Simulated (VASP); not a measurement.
# BN in VASP: further runs, part 2 of 2

VASP 6.6.1. Earlier steps stand in the parts before.

**5. Single point, LDA**

INCAR

```
PREC = Accurate
ENCUT = 520
EDIFF = 1E-6
ISMEAR = 0
SIGMA = 0.02
LREAL = F
LASPH = T
NELM = 120
ALGO = Normal
ISIF = 2
LWAVE = F
LCHARG = F
LDIPOL = T
IDIPOL = 3
DIPOL = 0.5 0.5 0.500
GGA = CA
NBANDS = 11
GGA_COMPAT = F
NELMDL = -8
```

KPOINTS

```
Automatic mesh
0
Gamma
  12 12 1
```

POSCAR

```
BN
1.0
    2.3970000000      0.0000000000      0.0000000000
   -1.1985000000      2.0758628929      0.0000000000
    0.0000000000      0.0000000000     28.0000000000
B N
1 1
Direct
    0.3333333333      0.6666666667      0.5127500000
    0.6666666667      0.3333333333      0.4872500000
```

Potentials or basis: VASP PAW LDA potentials, release 64 (B, N).

Command:

```
> cat potpaw_LDA.64/B/POTCAR potpaw_LDA.64/N/POTCAR > POTCAR
> mpirun -np 1 vasp_std > vasp.out
```

OUTCAR:

```text
PREC = Accurate
   ENCUT = 520
   EDIFF = 1E-6
   ISMEAR = 0
   LREAL = F
   LASPH = T
   NELM = 120
   ISIF = 2
   GGA = CA
   NELMDL = -8

 ion  position               nearest neighbor table
   1  0.333  0.667  0.513-   2 1.56   2 1.56   2 1.56
   2  0.667  0.333  0.487-   1 1.56   1 1.56   1 1.56

  LATTYP: Found a hexagonal cell.
 ALAT       =     2.3970000000
 C/A-ratio  =    11.6812682520

  Lattice vectors:

 A1 = (   2.3970000000,   0.0000000000,   0.0000000000)
 A2 = (  -1.1985000000,   2.0758628929,   0.0000000000)
 A3 = (   0.0000000000,   0.0000000000,  28.0000000000)

Analysis of symmetry for initial positions (statically):
=====================================================================
 Subroutine PRICEL returns:
 Original cell was already a primitive cell.

 Routine SETGRP: Setting up the symmetry group for a
 hexagonal supercell.

 Subroutine GETGRP returns: Found  6 space group operations
 (whereof  6 operations were pure point group operations)
 out of a pool of 24 trial point group operations.

The static configuration has the point symmetry C_3v.

Analysis of symmetry for dynamics (positions and initial velocities):
=====================================================================
 Subroutine PRICEL returns:
 Original cell was already a primitive cell.

 Routine SETGRP: Setting up the symmetry group for a
 hexagonal supercell.

 Subroutine GETGRP returns: Found  6 space group operations
 (whereof  6 operations were pure point group operations)
 out of a pool of 24 trial point group operations.

The dynamic configuration has the point symmetry C_3v.

 Subroutine INISYM returns: Found  6 space group operations
 (whereof  6 operations are pure point group operations),
 and found     1 'primitive' translations

----------------------------------------------------------------------------------------

                                     Primitive cell

  volume of cell :     139.3236

  direct lattice vectors                    reciprocal lattice vectors
[... 118 lines left out ...]
   NGX =  9   NGY =  9   NGZ =105

 dipolmoment           0.000000      0.000000      0.000000 electrons x Angstroem

 number of electron       8.0000000 magnetization

 dipolmoment           0.000000      0.000000     -0.077939 electrons x Angstroem

 Free energy of the ion-electron system (eV)
  ---------------------------------------------------
  ext. energy  EPLUGINS =         0.00000000
  ---------------------------------------------------
  free energy    TOTEN  =       -15.33504136 eV

  energy without entropy =      -15.33474690  energy(sigma->0) =      -15.33489413

 E-fermi :  -3.9963     XC(G=0):  -1.8355

 val. band max:       -4.1410068536   @ k =   0.0833   0.0000   0.0000
 cond. band min:      -3.9826535877   @ k =   0.0833   0.0833   0.0000
 fundamental gap:      0.1583532659
 Fermi energy:        -3.9963349948

 k-point     1 :       0.0000    0.0000    0.0000
  band No.  band energies     occupation
      1     -22.7659      2.00000
      2     -11.3487      2.00000
      3      -4.5011      2.00000
      4      -3.6227      0.00000
      5      -3.6227      0.00000
      6      -0.6494      0.00000
      7       0.0744      0.00000
      8       0.9487      0.00000
      9       2.0604      0.00000
     10       2.5017      0.00000
     11       2.8834      0.00000
[... 239 lines left out ...]
 k-point    19 :       0.3333    0.3333    0.0000
  band No.  band energies     occupation
      1     -17.8965      2.00000
      2     -11.5546      2.00000
      3     -11.4818      2.00000
      4      -5.9176      2.00000
      5      -2.1450      0.00000
      6       2.0623      0.00000
      7       6.0713      0.00000
      8       9.8380      0.00000
      9      10.1910      0.00000
     10      10.7998      0.00000
     11      11.4988      0.00000

------------------------ aborting loop because EDIFF is reached ----------------------------------------

 vacuum level on the upper side and lower side of the slab       (xc-potential included)        -1.399         1.381

  FORCE on cell =-STRESS in cart. coord.  units (eV):
  Direction    XX          YY          ZZ          XY          YZ          ZX
  --------------------------------------------------------------------------------------
  -------------------------------------------------------------------------------------
  Total        2.2474170      2.2474170     -6.6234631      0.0000000     -0.0000000      0.0000000
  in kB       25.8445824     25.8445824    -76.1677228      0.0000000     -0.0000000      0.0000000
  external PRESSURE =      -8.1595194 kB  Pullay stress =       0.0000000 kB

 VOLUME and BASIS-vectors are now :
 -----------------------------------------------------------------------------
  energy-cutoff  :      520.00
  volume of cell :      139.32
      direct lattice vectors                 reciprocal lattice vectors
     2.397000000  0.000000000  0.000000000     0.417188152  0.240863692  0.000000000
    -1.198500000  2.075862893  0.000000000     0.000000000  0.481727384  0.000000000
     0.000000000  0.000000000 28.000000000     0.000000000  0.000000000  0.035714286

 POSITION                                       TOTAL-FORCE (eV/Angst)
 -----------------------------------------------------------------------------------
     -0.00000      1.38391     14.35700        -0.000000      0.000000     -9.258587
      1.19850      0.69195     13.64300         0.000000     -0.000000      9.258587
 -----------------------------------------------------------------------------------
    total drift:                               -0.000000      0.000000      0.000244

  FREE ENERGIE OF THE ION-ELECTRON SYSTEM (eV)
  ---------------------------------------------------
  free  energy   TOTEN  =       -15.3350413568 eV

  energy  without entropy=      -15.3347469046  energy(sigma->0) =      -15.33489413

 vacuum level on the upper side and lower side of the slab        -0.266         2.569
```

OSZICAR:

```text
N       E                     dE             d eps       ncg     rms          rms(c)
DAV:   1     0.660539557576E+02    0.66054E+02   -0.31518E+03   418   0.519E+02
DAV:   2    -0.104535557185E+02   -0.76508E+02   -0.60921E+02   614   0.105E+02
DAV:   3    -0.174315309550E+02   -0.69780E+01   -0.64093E+01   591   0.473E+01
[... 17 lines left out ...]
DAV:  21    -0.153350161411E+02   -0.24616E-04   -0.17460E-06   502   0.277E-03    0.152E-03
DAV:  22    -0.153350316205E+02   -0.15479E-04   -0.12198E-06   506   0.246E-03    0.519E-04
DAV:  23    -0.153350387489E+02   -0.71284E-05   -0.53202E-07   484   0.139E-03    0.331E-04
DAV:  24    -0.153350404490E+02   -0.17001E-05   -0.48347E-08   542   0.683E-04    0.112E-04
DAV:  25    -0.153350413568E+02   -0.90774E-06   -0.31900E-08   493   0.295E-04
   1 F= -.15335041E+02 E0= -.15334894E+02  d E =-.294452E-03
```

Wall time 47 s (1 thread of Intel Xeon Platinum 8488C (Sapphire Rapids), shared host); peak memory 0.2 GiB.

Results:

* Free energy: -15.3350 eV
* Largest force: 9.259 eV/Å
* Band gap on the k mesh: zero (bands 4 and 5 overlap by 0.36 eV)

Forces in eV/Å, atoms in the order of the input:
```
B    0.000  0.000 -9.259
N    0.000  0.000  9.259
```

**6. Single point, LDA**

INCAR

```
SYSTEM = BN
ALGO = Normal ; DIPOL = 0.5 0.5 0.500
EDIFF = 1E-6 ; ENCUT = 520
GGA = CA ; GGA_COMPAT = .FALSE.
IDIPOL = 3 ; ISIF = 2
ISMEAR = 0 ; LASPH = .TRUE.
LCHARG = .FALSE. ; LDIPOL = .TRUE.
LREAL = .FALSE. ; LWAVE = .FALSE.
NBANDS = 11 ; NELM = 120
NELMDL = -8 ; PREC = Accurate
SIGMA = 0.02
```

KPOINTS

```
k-points
0
G
  12 12 1
  0 0 0
```

POSCAR

```
BN
1.0
    2.3970000000      0.0000000000      0.0000000000
   -1.1985000000      2.0758628929      0.0000000000
    0.0000000000      0.0000000000     28.0000000000
B N
1 1
Direct
    0.3333333333      0.6666666667      0.5178571429
    0.6666666667      0.3333333333      0.4821428571
```

Potentials or basis: VASP PAW LDA potentials, release 64 (B, N).

Command:

```
> cat potpaw_LDA.64/B/POTCAR potpaw_LDA.64/N/POTCAR > POTCAR
> mpirun -np 1 vasp_std > vasp.out
```

OUTCAR:

```text
SYSTEM = BN
   EDIFF = 1E-6
   ENCUT = 520
   GGA = CA
   ISIF = 2
   ISMEAR = 0
   LASPH = .TRUE.
   LREAL = .FALSE.
   NELM = 120
   NELMDL = -8
   PREC = Accurate

 ion  position               nearest neighbor table
   1  0.333  0.667  0.518-   2 1.71   2 1.71   2 1.71
   2  0.667  0.333  0.482-   1 1.71   1 1.71   1 1.71

  LATTYP: Found a hexagonal cell.
 ALAT       =     2.3970000000
 C/A-ratio  =    11.6812682520

  Lattice vectors:

[... 452 lines left out ...]
 vacuum level on the upper side and lower side of the slab       (xc-potential included)        -1.242         1.224

  FORCE on cell =-STRESS in cart. coord.  units (eV):
  Direction    XX          YY          ZZ          XY          YZ          ZX
  --------------------------------------------------------------------------------------
  -------------------------------------------------------------------------------------
  Total       -1.4007766     -1.4007766     -7.2547903      0.0000000      0.0000000      0.0000000
  in kB      -16.1084859    -16.1084859    -83.4277854      0.0000000      0.0000000      0.0000000
  external PRESSURE =     -38.5482524 kB  Pullay stress =       0.0000000 kB

 VOLUME and BASIS-vectors are now :
 -----------------------------------------------------------------------------
  energy-cutoff  :      520.00
  volume of cell :      139.32
      direct lattice vectors                 reciprocal lattice vectors
     2.397000000  0.000000000  0.000000000     0.417188152  0.240863692  0.000000000
    -1.198500000  2.075862893  0.000000000     0.000000000  0.481727384  0.000000000
     0.000000000  0.000000000 28.000000000     0.000000000  0.000000000  0.035714286

 POSITION                                       TOTAL-FORCE (eV/Angst)
 -----------------------------------------------------------------------------------
     -0.00000      1.38391     14.50000         0.000000      0.000000     -7.238628
      1.19850      0.69195     13.50000        -0.000000     -0.000000      7.238628
 -----------------------------------------------------------------------------------
    total drift:                               -0.000000      0.000000      0.000064

  FREE ENERGIE OF THE ION-ELECTRON SYSTEM (eV)
  ---------------------------------------------------
  free  energy   TOTEN  =       -12.9506329951 eV

  energy  without entropy=      -12.9493586129  energy(sigma->0) =      -12.94999580

 vacuum level on the upper side and lower side of the slab         0.042         2.555
```

Run time: 43 s. Hardware: 1 thread of Intel Xeon Platinum 8488C (Sapphire Rapids), shared host; peak memory 0.2 GiB.

Results:

| Quantity | Value |
| --- | --- |
| Free energy | -12.9506 eV |
| Largest force | 7.239 eV/Å |
| Band gap on the k mesh | zero (bands 4 and 5 overlap by 1.59 eV) |

Forces in eV/Å, atoms in the order of the input:
```
B    0.000  0.000 -7.239
N    0.000  0.000  7.239
```

**7. Overview**

| cell | gap on the mesh (eV) | largest force (eV/Å) |
| --- | --- | --- |
| as given, atomic positions A | none | 7.93 |
| as given, atomic positions B | 4.20 | 2.02 |
| as given, atomic positions C | 2.34 | 6.37 |
| as given, atomic positions D | none | 9.26 |
| as given, atomic positions E | none | 7.24 |

Alike in all rows: task single point; level LDA; potentials or basis VASP PAW LDA potentials, release 64 (B, N); no spin polarisation; k mesh 12 × 12 × 1; cutoff (eV) 520; smearing gaussian 0.02 eV.

Total energies depend on the potentials used, so only differences within one code and one set of settings carry meaning.
